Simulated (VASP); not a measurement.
# Ru (P6_3/mmc) in VASP: single point with PBEsol

Aim: the single point of Ru with PBEsol.

Everything below comes from runs of VASP 6.6.1. Logs are shortened: lines on timing, memory, paths and dates and some standing lists are left out, and cuts for length are marked.

## (1) The cell of the first run

The structure is hexagonal, space group P6_3/mmc (No. 194). Conventional cell: a = 2.706 Å, b = 2.706 Å, c = 4.325 Å, α = 90.00°, β = 90.00°, γ = 120.00°. Within 3.5 Å of Ru (site symmetry -6m2) lie 12 Ru at 2.67 to 2.71 Å.

## (2) Single point, PBEsol (zz strain of +1 %)

File INCAR:

```
SYSTEM = Ru
PREC = Accurate
ENCUT = 500
EDIFF = 1E-6
ISMEAR = -1
SIGMA = 0.03
LREAL = .FALSE.
LASPH = .TRUE.
NELM = 120
ALGO = Normal
ISIF = 2
LWAVE = .FALSE.
LCHARG = .FALSE.
GGA = PS
NBANDS = 21
GGA_COMPAT = .FALSE.
```

File KPOINTS:

```
regular mesh
0
G
  14 14 8
  0 0 0
```

File POSCAR:

```
Ru
1.0
    2.7057993342      0.0000000000      0.0000000000
   -1.3528996671      2.3432909610      0.0000000000
    0.0000000000      0.0000000000      4.3247190000
Ru
2
Direct
    0.3333333333      0.6666666667      0.2500000000
    0.6666666667      0.3333333333      0.7500000000
```

Potentials or basis: VASP PAW PBE potentials, release 64 (Ru_pv).

Command:

```
$ cat potpaw_PBE.64/Ru_pv/POTCAR > POTCAR
$ mpirun -np 1 vasp_std > vasp.out
```

OUTCAR:

```text
SYSTEM = Ru
   PREC = Accurate
   ENCUT = 500
   EDIFF = 1E-6
   ISMEAR = -1
   LREAL = .FALSE.
   LASPH = .TRUE.
   NELM = 120
   ISIF = 2
   GGA = PS

 ion  position               nearest neighbor table
   1  0.333  0.667  0.250-   2 2.67   2 2.67   2 2.67   2 2.67   2 2.67   2 2.67
   2  0.667  0.333  0.750-   1 2.67   1 2.67   1 2.67   1 2.67   1 2.67   1 2.67

  LATTYP: Found a hexagonal cell.
 ALAT       =     2.7057993342
 C/A-ratio  =     1.5983147550

  Lattice vectors:

 A1 = (   2.7057993342,   0.0000000000,   0.0000000000)
 A2 = (  -1.3528996671,   2.3432909610,   0.0000000000)
 A3 = (   0.0000000000,   0.0000000000,   4.3247190000)

Analysis of symmetry for initial positions (statically):
=====================================================================
 Subroutine PRICEL returns:
 Original cell was already a primitive cell.

 Routine SETGRP: Setting up the symmetry group for a
 hexagonal supercell.

 Subroutine GETGRP returns: Found 24 space group operations
 (whereof 12 operations were pure point group operations)
 out of a pool of 24 trial point group operations.

The static configuration has the point symmetry D_3d.
 The point group associated with its full space group is D_6h.

Analysis of symmetry for dynamics (positions and initial velocities):
=====================================================================
 Subroutine PRICEL returns:
 Original cell was already a primitive cell.

 Routine SETGRP: Setting up the symmetry group for a
 hexagonal supercell.

 Subroutine GETGRP returns: Found 24 space group operations
 (whereof 12 operations were pure point group operations)
 out of a pool of 24 trial point group operations.

The dynamic configuration has the point symmetry D_3d.
 The point group associated with its full space group is D_6h.

 Subroutine INISYM returns: Found 24 space group operations
 (whereof 12 operations are pure point group operations),
 and found     1 'primitive' translations

----------------------------------------------------------------------------------------

                                     Primitive cell

  volume of cell :      27.4208

  direct lattice vectors                    reciprocal lattice vectors
     2.705799334  0.000000000  0.000000000     0.369576556  0.213375124  0.000000000
    -1.352899667  2.343290961  0.000000000     0.000000000  0.426750249  0.000000000
     0.000000000  0.000000000  4.324719000     0.000000000  0.000000000  0.231228896

  length of vectors
     2.705799334  2.705799334  4.324719000     0.426750249  0.426750249  0.231228896

  position of ions in fractional coordinates (direct lattice)
     0.333333333  0.666666667  0.250000000
     0.666666667  0.333333333  0.750000000

  ion indices of the primitive-cell ions
   primitive index   ion index
                 1           1
                 2           2

----------------------------------------------------------------------------------------

 KPOINTS: regular mesh

Automatic generation of k-mesh.
 Grid dimensions read from file:
 generate k-points for:   14   14    8

 Generating k-lattice:

  Cartesian coordinates                     Fractional coordinates (reciprocal lattice)
     0.026398325  0.015241080  0.000000000     0.071428571  0.000000000  0.000000000
     0.000000000  0.030482161  0.000000000     0.000000000  0.071428571  0.000000000
     0.000000000  0.000000000  0.028903612     0.000000000  0.000000000  0.125000000

  Length of vectors
     0.030482161  0.030482161  0.028903612

  Shift w.r.t. Gamma in fractional coordinates (k-lattice)
     0.000000000  0.000000000  0.000000000

 Subroutine IBZKPT returns following result:
 ===========================================

 Found    120 irreducible k-points:

 Following reciprocal coordinates:
            Coordinates               Weight
  0.000000  0.000000  0.000000      1.000000
  0.071429  0.000000  0.000000      6.000000
  0.142857  0.000000  0.000000      6.000000
  0.214286  0.000000  0.000000      6.000000
  0.285714  0.000000  0.000000      6.000000
  0.357143 -0.000000  0.000000      6.000000
[... 16 lines left out ...]
  0.285714  0.285714  0.000000      6.000000
  0.357143  0.285714  0.000000      6.000000
 [... further k-points ...]
   k-points           NKPTS =    120   k-points in BZ     NKDIM =    120   number of bands    NBANDS=     21
   number of dos      NEDOS =    301   number of ions     NIONS =      2
   total plane-waves  NPLWV =  12800
   dimension x,y,z NGX =    20 NGY =   20 NGZ =   32
   dimension x,y,z NGXF=    40 NGYF=   40 NGZF=   64
   ions per type =               2
   NGX,Y,Z   is equivalent  to a cutoff of  12.29, 12.29, 12.30 a.u.
   NGXF,Y,Z  is equivalent  to a cutoff of  24.58, 24.58, 24.60 a.u.
 SYSTEM =  Ru
   PREC   = accura    normal or accurate (medium, high low for compatibility)
   ISTART =      0    job   : 0-new  1-cont  2-samecut
   ICHARG =      2    charge: 1-file 2-atom 10-const
   ISPIN  =      1    spin polarized calculation?
   LNONCOLLINEAR =      F non collinear calculations
   LSORBIT =      F    spin-orbit coupling
   LASPH  =      T    aspherical Exc in radial PAW
   ENCUT  =  500.0 eV  36.75 Ry    6.06 a.u.   4.93  4.93  7.88*2*pi/ulx,y,z
   NELM   =    120;   NELMIN=  2; NELMDL= -5     # of ELM steps
   EDIFF  = 0.1E-05   stopping-criterion for ELM
   LREAL  =      F    real-space projection
   EDIFFG = 0.1E-04   stopping-criterion for IOM
   NSW    =      0    number of steps for IOM
   IBRION =     -1    ionic relax: 0-MD 1-quasi-New 2-CG
   NFREE  =      0    steps in history (QN), initial steepest desc. (CG)
   ISIF   =      2    stress and relaxation
   ISYM   =      2    0-nonsym 1-usesym 2-fastsym
   POTIM  = 0.5000    time-step for ionic-motion
   TEBEG  =    0.0;   TEEND  =   0.0 temperature during run
   PSTRESS=    0.0 pullay stress
   NELECT =      28.0000    total number of electrons
   NUPDOWN=      -1.0000    fix difference up-down
   EMIN   =  10.00;   EMAX   =-10.00  energy-range for DOS
   EFERMI =   0.00;   METHOD = LEGACY
   ISMEAR =    -1;   SIGMA  =   0.03  broadening in eV -4-tet -1-fermi 0-gaus
   EFERMI_NEDOS =   21; number of points for ismear=-14 and -15
   IALGO  =     38    algorithm
   IMIX   =      4    mixing-type and parameters
     AMIX     =   0.40;   BMIX     =  1.00
     AMIX_MAG =   1.60;   BMIX_MAG =  1.00
  volume/ion in A,a.u.               =      13.71        92.52
  Fermi-wavevector in a.u.,A,eV,Ry     =   1.648546  3.115299 36.976585  2.717702
  Thomas-Fermi vector in A             =   2.737817
   LORBIT       =      0    0 simple, 1 ext, 2 COOP (PROOUT), +10 PAW based schemes
   GGA     = PS    functional components
   LHFCALC =     F    Hartree Fock is set to
   AEXX    =    0.0000 exact exchange contribution
   IVDW    =     0    specifies the selected vdW correction
   LEPSILON=     F    determine dielectric tensor
   LRPA    =     F    only Hartree local field effects (RPA)
 non-spin polarized calculation
  energy-cutoff  :      500.00
  volume of cell :       27.42
 maximum number of plane-waves:       713
 NGX is ok and might be reduce to    20

 number of electron      28.0000015 magnetization

 Free energy of the ion-electron system (eV)
  ---------------------------------------------------
  ext. energy  EPLUGINS =         0.00000000
  ---------------------------------------------------
  free energy    TOTEN  =       -20.31055071 eV

  energy without entropy =      -20.30345443  energy(sigma->0) =      -20.30700257

 E-fermi :  12.5024     XC(G=0): -14.2209

 val. band max:       12.5011075136   @ k =   0.2857   0.0000   0.1250
 cond. band min:      12.5180915170   @ k =   0.4286   0.0714   0.2500
 fundamental gap:      0.0169840035
 Fermi energy:        12.5023623555

 k-point     1 :       0.0000    0.0000    0.0000
  band No.  band energies     occupation
      1     -31.0343      2.00000
      2     -30.1196      2.00000
      3     -30.1196      2.00000
      4     -29.9622      2.00000
      5     -29.9622      2.00000
      6     -29.9444      2.00000
[... 13 lines left out ...]
     20      22.8091      0.00000
     21      22.8476      0.00000

 k-point     2 :       0.0714    0.0000    0.0000
  band No.  band energies     occupation
      1     -31.0174      2.00000
      2     -30.1568      2.00000
      3     -30.1319      2.00000
      4     -30.0009      2.00000
      5     -29.9675      2.00000
      6     -29.9517      2.00000
[... 13 lines left out ...]
     20      22.8090      0.00000
     21      22.8442      0.00000

 k-point     3 :       0.1429    0.0000    0.0000
  band No.  band energies     occupation
      1     -30.9684      2.00000
      2     -30.2611      2.00000
      3     -30.1656      2.00000
      4     -30.1079      2.00000
      5     -29.9831      2.00000
      6     -29.9740      2.00000
[... 13 lines left out ...]
     20      22.8089      0.00000
     21      22.8362      0.00000

 k-point     4 :       0.2143    0.0000    0.0000
  band No.  band energies     occupation
      1     -30.8924      2.00000
      2     -30.4119      2.00000
      3     -30.2583      2.00000
      4     -30.2126      2.00000
      5     -30.0114      2.00000
      6     -30.0071      2.00000
[... 13 lines left out ...]
     20      22.8087      0.00000
     21      22.8279      0.00000

 k-point     5 :       0.2857    0.0000    0.0000
  band No.  band energies     occupation
      1     -30.7977      2.00000
      2     -30.5790      2.00000
      3     -30.4200      2.00000
      4     -30.2631      2.00000
      5     -30.0631      2.00000
      6     -30.0350      2.00000
[... 13 lines left out ...]
     20      22.8085      0.00000
     21      22.8207      0.00000

 k-point     6 :       0.3571   -0.0000    0.0000
  band No.  band energies     occupation
      1     -30.7291      2.00000
      2     -30.6963      2.00000
      3     -30.5614      2.00000
      4     -30.3073      2.00000
      5     -30.1255      2.00000
      6     -30.0609      2.00000
[... 13 lines left out ...]
     20      22.7950      0.00000
     21      22.8090      0.00000

 k-point     7 :       0.4286    0.0000    0.0000
  band No.  band energies     occupation
      1     -30.8326      2.00000
      2     -30.6571      2.00000
      3     -30.6081      2.00000
      4     -30.3373      2.00000
      5     -30.1866      2.00000
      6     -30.0791      2.00000
[... 13 lines left out ...]
     20      22.8074      0.00000
     21      23.1870      0.00000
[... 291 lines left out ...]
      1     -30.6671      2.00000
      2     -30.6409      2.00000
      3     -30.6077      2.00000
      4     -30.3331      2.00000
      5     -30.1791      2.00000
      6     -30.1444      2.00000
[... 13 lines left out ...]
     20      22.8240      0.00000
     21      23.0343      0.00000

 k-point    21 :       0.2857    0.2143    0.0000
  band No.  band energies     occupation
      1     -30.7271      2.00000
      2     -30.6269      2.00000
      3     -30.5726      2.00000
      4     -30.4147      2.00000
      5     -30.2393      2.00000
      6     -30.2123      2.00000
[... 13 lines left out ...]
     20      22.8037      0.00000
     21      23.0127      0.00000

 k-point    22 :       0.3571    0.2143    0.0000
  band No.  band energies     occupation
      1     -30.7753      2.00000
      2     -30.6129      2.00000
      3     -30.4973      2.00000
      4     -30.4854      2.00000
      5     -30.2728      2.00000
      6     -30.2712      2.00000
[... 13 lines left out ...]
     20      22.8080      0.00000
     21      22.8152      0.00000

 k-point    23 :       0.2857    0.2857    0.0000
  band No.  band energies     occupation
      1     -30.7349      2.00000
      2     -30.6162      2.00000
      3     -30.4900      2.00000
      4     -30.4836      2.00000
      5     -30.3263      2.00000
      6     -30.2842      2.00000
[... 13 lines left out ...]
     20      22.8086      0.00000
     21      22.8108      0.00000

 k-point    24 :       0.3571    0.2857    0.0000
  band No.  band energies     occupation
      1     -30.7367      2.00000
      2     -30.5666      2.00000
      3     -30.5580      2.00000
      4     -30.4249      2.00000
      5     -30.3632      2.00000
      6     -30.3369      2.00000
[... 13 lines left out ...]
     20      22.8096      0.00000
     21      22.8101      0.00000

 [... further k-points ...]

------------------------ aborting loop because EDIFF is reached ----------------------------------------

  FORCE on cell =-STRESS in cart. coord.  units (eV):
  Direction    XX          YY          ZZ          XY          YZ          ZX
  --------------------------------------------------------------------------------------
  -------------------------------------------------------------------------------------
  Total       -1.2329891     -1.2329891     -2.3751600     -0.0000000     -0.0000000      0.0000000
  in kB      -72.0427233    -72.0427233   -138.7789996     -0.0000000     -0.0000000      0.0000000
  external PRESSURE =     -94.2881487 kB  Pullay stress =       0.0000000 kB

 VOLUME and BASIS-vectors are now :
 -----------------------------------------------------------------------------
  energy-cutoff  :      500.00
  volume of cell :       27.42
      direct lattice vectors                 reciprocal lattice vectors
     2.705799334  0.000000000  0.000000000     0.369576556  0.213375124  0.000000000
    -1.352899667  2.343290961  0.000000000     0.000000000  0.426750249  0.000000000
     0.000000000  0.000000000  4.324719000     0.000000000  0.000000000  0.231228896

 POSITION                                       TOTAL-FORCE (eV/Angst)
 -----------------------------------------------------------------------------------
     -0.00000      1.56219      1.08118         0.000000     -0.000000      0.000000
      1.35290      0.78110      3.24354        -0.000000      0.000000      0.000000
 -----------------------------------------------------------------------------------
    total drift:                               -0.000000      0.000000     -0.000000

  FREE ENERGIE OF THE ION-ELECTRON SYSTEM (eV)
  ---------------------------------------------------
  free  energy   TOTEN  =       -20.3105507088 eV

  energy  without entropy=      -20.3034544324  energy(sigma->0) =      -20.30700257
```

Wall time 23 s (1 thread of Intel Xeon 8481C, shared host); peak memory 0.17 GiB.

What came out:

| Property | Result |
| --- | --- |
| Free energy | -20.3106 eV |
| Pressure | -9.4 GPa |
| Band gap on the k mesh | zero (bands 14 and 15 overlap by 3.11 eV) |

Levels at points of the mesh, in eV from the Fermi level:
| k point | band 11 | band 12 | band 13 | band 14 | band 15 | band 16 | band 17 | band 18 |
| --- | --- | --- | --- | --- | --- | --- | --- | --- |
| (0.00, 0.00, 0.00) | -2.47 | -1.88 | -1.88 | -1.28 | -1.28 | 1.13 | 1.19 | 1.19 |
| (0.50, 0.00, 0.00) | -2.10 | -1.76 | -1.55 | 1.50 | 1.87 | 1.89 | 4.04 | 6.07 |
| (0.00, 0.00, 0.50) | -2.68 | -2.68 | -2.68 | -2.68 | 0.55 | 0.55 | 0.55 | 0.55 |
| (0.50, 0.00, 0.50) | -0.99 | -0.99 | 0.45 | 0.45 | 1.73 | 1.73 | 3.35 | 3.35 |

Caveat: the cell differs from its parent crystal (zz strain of +1 %); the stress differs along the axes, from -14 to -7 GPa; the PAW data sets were made with another functional, which shifts forces and pressure a little.
